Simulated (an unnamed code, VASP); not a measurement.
Two plane-wave programs on TiAl3

```
Ti Al
1.0
     3.94834    0.00000    0.00000
     0.00000    3.94834    0.00000
     0.00000    0.00000    3.94834
Ti Al
1 3
Direct
  0.92402 0.00000 0.00000
  0.50000 0.50000 0.00000
  0.50000 0.00000 0.50000
  0.00000 0.50000 0.50000
```

Alike in both runs: task single point; functional PBEsol; k mesh 12 × 12 × 12; occupations gaussian, width 0.15 eV; no spin polarisation.

|  | VASP | unnamed code |
| --- | --- | --- |
| version | VASP 6.6.1 | unnamed code |
| potentials or method | VASP PAW PBE potentials, release 64 (Ti_sv, Al) | scalar-relativistic, plane waves, PAW |
| plane-wave cutoff (eV) | 520 | 420 |
| valence electrons in the cell | 21 | 21 |

VASP gave:

```
gap on the k mesh at the Fermi level (eV)                     : none
pressure (GPa)                                                : 3.0
traceless stress, the component that is largest in VASP (GPa) : 0.68
rms of the force components (eV/Å)                            : 0.967
```

Estimate the unnamed code's values.

gap on the k mesh at the Fermi level (eV): none; pressure (GPa): 3.0; traceless stress, the component that is largest in VASP (GPa): 0.69; rms of the force components (eV/Å): 0.963.

VASP's potentials were made for PBE, not for PBEsol. Atom by atom the forces differ by 0.004 eV/Å (rms over components). A gap of «none» marks a metal or a gap that the smearing closes.

How long it took:

|  | VASP | unnamed code |
| --- | --- | --- |
| wall time | not given | 8.2 s |
| run on | 1 core | 1 thread |
| processor | Intel Xeon Platinum 8124M (Skylake/Cascade Lake) | Intel Xeon 6975P-C (Granite Rapids) |
| launch command | `mpirun -np 1 vasp_std > vasp.out` | `dft run input.yaml --threads 1 --pin off --max-ram 2560MiB --backend cpu --events-out ev --progress --plain --runs-dir out` |

Each run was timed once on a host shared with other jobs, which can slow it. A time includes anything else that the run computed. The unnamed code was a development build.
